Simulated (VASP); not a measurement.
Set up this calculation in VASP 6.6.1, as the native input.

- Task: single point
- Functional: PBEsol
- Potentials or basis: VASP PAW PBE potentials, release 64 (Au)
- Cutoff: 500 eV
- k mesh: 19 × 19 × 19
- Occupations: fermi-dirac, width 0.08 eV
- Spin: no spin polarisation
- Dipole correction: no
- Further INCAR settings: ALGO = Normal; EDIFF = 1e-06; NBANDS = 12

The structure of Au lies in POSCAR:

```
Au
1.0
    0.0000000000      1.7163916165      1.7163916165
    1.7163916165      0.0000000000      1.7163916165
    1.7163916165      1.7163916165      0.0000000000
Au
1
Direct
    0.0000000000      0.0000000000      0.0000000000
```

One way to write it, as run:

INCAR

```
SYSTEM = Au
ALGO = Normal ; EDIFF = 1E-6
ENCUT = 500 ; GGA = PS
GGA_COMPAT = .False. ; ISIF = 2
ISMEAR = -1 ; LASPH = .True.
LCHARG = .True. ; LELF = .True.
LREAL = .False. ; LVHAR = .True.
LWAVE = .False. ; NBANDS = 12
NELM = 120 ; PREC = Accurate
SIGMA = 0.08
```

KPOINTS

```
k-points
0
Gamma
  19 19 19
  0 0 0
```

Potentials or basis: VASP PAW PBE potentials, release 64 (Au).

Launch:

```bash
$ cat potpaw_PBE.64/Au/POTCAR > POTCAR
$ mpirun -np 1 vasp_std > vasp.out
```

Results of the run:

```
Pressure               : 384.5 GPa
Band gap on the k mesh : zero (an odd number of electrons rules out a gap without spin polarisation)
```

Caveat: the cell stands under pressure; the PAW data sets were made with another functional, which shifts forces and pressure a little; spin-orbit coupling is left out, which moves the levels of the heavy elements.

Run time: 20 s on 1 thread of Intel Xeon 8481C, with other jobs on the host, peak memory 0.14 GiB.
